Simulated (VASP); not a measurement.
**SiC5: single point with PBE**

SiC5:

```xyz
6
Lattice="0.0000 3.0623 3.0623 3.0623 0.0000 3.0623 3.0623 3.0623 0.0000" Properties=species:S:1:pos:R:3 pbc="T T T"
Si    0.0000    0.0000    0.0000
C     1.5311    1.5311    1.5311
C     3.6171    2.5075    2.5075
C     3.6171    3.6171    3.6171
C     2.5075    3.6171    2.5075
C     2.5075    2.5075    3.6171
```

The cell was generated, and may not be a known phase.

- Program: VASP 6.6.1
- Task: single point
- Functional: PBE
- Potentials or basis: VASP PAW PBE potentials, release 64 (Si, C)
- Cutoff: 600 eV
- k mesh: 4 × 4 × 4
- Occupations: gaussian, width 0.2 eV
- Spin: no spin polarisation
- Dipole correction: no
- Further INCAR settings: ALGO = Normal; EDIFF = 1e-06; NBANDS = 21

```json
{"Pressure": "-0.3 GPa", "Largest force": "0.085 eV/Å", "Band gap on the k mesh": "zero (bands 12 and 13 overlap by 0.04 eV)"}
```

Forces on the atoms (eV/Å):
```
Si   0.000  0.000  0.000
C    0.000  0.000  0.000
C    0.049 -0.049 -0.049
C    0.049  0.049  0.049
C   -0.049  0.049 -0.049
C   -0.049 -0.049  0.049
```

Levels at points of the mesh, in eV from the Fermi level:
```csv
k point,band 9,band 10,band 11,band 12,band 13,band 14,band 15,band 16
"(0.00, 0.00, 0.00)",-3.48,-2.14,-2.14,-0.60,0.01,0.01,0.01,4.46
"(0.50, 0.00, 0.00)",-3.55,-1.33,-0.48,-0.48,0.47,0.47,1.64,5.16
"(0.50, 0.50, 0.00)",-1.11,-0.46,-0.46,-0.01,-0.01,1.45,1.84,4.18
```

Run time: 17 s on 1 thread of Intel Xeon 8481C (shared host), peak memory 0.19 GiB.

Caveat: the k points lie up to 0.44 Å⁻¹ apart; semilocal functionals underestimate gaps, and a narrow one can read as zero.
